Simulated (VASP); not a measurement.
Ir:

```
Ir
1.0
     2.75832    0.00000    0.00000
    -1.37916    2.38878    0.00000
     0.00000    0.00000    4.47230
Ir
2
Cartesian
  1.3792 0.7963 3.3542
  0.0000 1.5925 1.1181
```

This isn't the form of Ir at room conditions, which is fcc.

Base run:

| Item | Value |
| --- | --- |
| Program | VASP 6.6.1 |
| Functional | LDA |
| Potentials or basis | VASP PAW LDA potentials, release 64 (Ir_sv_GW) |
| Cutoff | 560 eV |
| k mesh | 21 × 21 × 12 |
| Occupations | gaussian, width 0.15 eV |
| Spin | collinear spin |
| Starting moments | [0.6, 0.6] μB |
| Fixed moment | 1.2 μB |

Its results: pressure -17.9 GPa; site moments Ir +0.59 μB.

Problem. The run is repeated on the same cell with these changes: fixed moment from 1.2 μB to 1.6 μB; moments at the start from [0.6, 0.6] to [0.8, 0.8]. What comes out?

Solution. Pressure -15.7 GPa; site moments Ir +0.79 μB.

Caveats: the cell stands under tension; the total moment is fixed, so each spin has its own Fermi level and the state may be an excited one.

Of two timed runs behind this (LDA single point; inputs of 2 atoms), the shorter took 4.2 min of wall time and the longer 5.7 min, on one MPI rank of Intel Xeon Platinum 8488C (Sapphire Rapids). Launch command: `mpirun -np 1 vasp_std > vasp.out`. The hosts were shared with other jobs, which can slow a run.
